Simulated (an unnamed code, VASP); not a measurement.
# Si8O: VASP beside the unnamed code

The input INCAR:

```
ALGO = Normal ; DIPOL = 0.5 0.5 0.313
EDIFF = 1E-7 ; ENCUT = 520
GGA = PE ; IDIPOL = 3
ISIF = 2 ; ISMEAR = 0
ISPIN = 2 ; IVDW = 12
LASPH = True ; LCHARG = False
LDIPOL = True ; LORBIT = 11
LREAL = False ; LWAVE = False
MAGMOM = 0 0 0 0 0 0 0 0 2 ; NBANDS = 33
NELM = 150 ; PREC = Accurate
SIGMA = 0.05
```

KPOINTS

```
k-points
0
Gamma
  7 4 1
```

POSCAR

```
Si8O
1.0
    3.8155170162      0.0000000000      0.0000000000
    0.0000000000      6.3129357571      0.0000000000
    0.0000000000      0.0000000000     21.2318711493
Si O
8 1
Direct
    0.0000000000      0.9369021391      0.1883960190
    0.0000000000      0.5630978609      0.1883960190
    0.5000000000      0.4369021391      0.2402729770
    0.5000000000      0.0630978609      0.2402729770
    0.5000000000      0.9332664458      0.3446595289
    0.5000000000      0.5667335542      0.3446595289
    0.0000000000      0.4266292824      0.3877129383
    0.0000000000      0.0733707176      0.3877129383
    0.1666666667      0.5932959490      0.4913307488
```

Input for the unnamed code:

```yaml
crystal:
  lattice:
    - [3.8155170162, 0.0, 0.0]
    - [0.0, 6.3129357571, 0.0]
    - [0.0, 0.0, 21.2318711493]
  atoms:
    - { symbol: Si, position: [0.0, 0.9369021391, 0.188396019] }
    - { symbol: Si, position: [0.0, 0.5630978609, 0.188396019] }
    - { symbol: Si, position: [0.5, 0.4369021391, 0.240272977] }
    - { symbol: Si, position: [0.5, 0.0630978609, 0.240272977] }
    - { symbol: Si, position: [0.5, 0.9332664458, 0.3446595289] }
    - { symbol: Si, position: [0.5, 0.5667335542, 0.3446595289] }
    - { symbol: Si, position: [0.0, 0.4266292824, 0.3877129383] }
    - { symbol: Si, position: [0.0, 0.0733707176, 0.3877129383] }
    - { symbol: O, position: [0.1666666667, 0.593295949, 0.4913307488], spin: 2.0 }
basis:
  ecutwfc: 420
kpoints:
  mp_grid: { grid: [7, 4, 1] }
hamiltonian:
  xc: pbe
  pseudopotentials: { kind: paw, paw: { folder: soft_1 } }
  dispersion: d3bj
scf:
  occupations: { method: gaussian, width: 0.05 }
output:
  forces: true
  eigenvalues: true
  populations: true
magnetization:
  spin_polarized: true
efield:
  axis: 3
  dipole_correction: true
  ramp_width: 0.04
```

Alike in both runs: task single point; functional PBE; dispersion D3(BJ); k mesh 7 × 4 × 1; occupations gaussian, width 0.05 eV; collinear spin.

```csv
,VASP,unnamed code
version,VASP 6.6.1,unnamed code
potentials or method,"VASP PAW PBE potentials, release 64 (Si, O)","scalar-relativistic, plane waves, PAW"
plane-wave cutoff (eV),520,420
valence electrons in the cell,38,38
```

```csv
,VASP,unnamed code,unnamed code less VASP
gap on the k mesh at the Fermi level (eV),none,none,-
rms of the force components (eV/Å),0.761,0.764,+0.0023
net moment per atom (μB),0.16,0.16,0.000
size of the moment on the site where the two differ most (μB),1.00,1.20,+0.191
```

Site moments also hang on the region over which each program counts them. Atom by atom the forces differ by 0.003 eV/Å (rms over components). A gap of «none» marks a metal or a gap that the smearing closes.

How long it took:

- unnamed code: 57 s of wall time on 1 thread of an Intel Xeon 6975P-C (Granite Rapids), started by `dft run input.yaml --threads 1 --pin off --max-ram 3072MiB --backend cpu --events-out ev --progress --plain --runs-dir out`.

Each run was timed once on a host shared with other jobs, which can slow it. A run may also have computed things that aren't shown. The unnamed code was a development build.
